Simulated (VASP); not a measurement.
Crystal: CdF2.

```xyz
3
Lattice="3.8099 0.0000 0.0000 1.9049 3.2995 0.0000 1.9049 1.0998 3.1108" Properties=species:S:1:pos:R:3 pbc="T T T"
Cd    0.0000    0.0000    0.0000
F     1.9049    1.0998    0.7777
F     5.7148    3.2995    2.3331
```

Program: VASP 6.6.1. Alike in all runs: task single point; potentials or basis VASP PAW PBE potentials, release 64 (Cd, F); no spin polarisation; cell as given; k mesh 4 × 4 × 4; smearing gaussian 0.01 eV.

Task: Order these runs on this cell by their pressure, lowest first.
A. level r2SCAN; cutoff (eV) 660
B. level PBE; cutoff (eV) 600
C. level PBE0; cutoff (eV) 520; grid for exact exchange (PRECFOCK) Normal; share of exact exchange 0.25

Result: A (0.8 GPa), C (2.3 GPa), B (6.0 GPa).

Caveats: all runs use coarse meshes; the PAW data sets were made with another functional, which shifts forces and pressure a little (at least some runs).

Wall times with 3 atoms in the input: PBE single point, 15 s; r2SCAN single point, 51 s; PBE0 single point, 21 min. They ran on one MPI rank of Intel Xeon (Emerald Rapids). This isn't a like-for-like benchmark. The hosts were shared, so the times are rough.
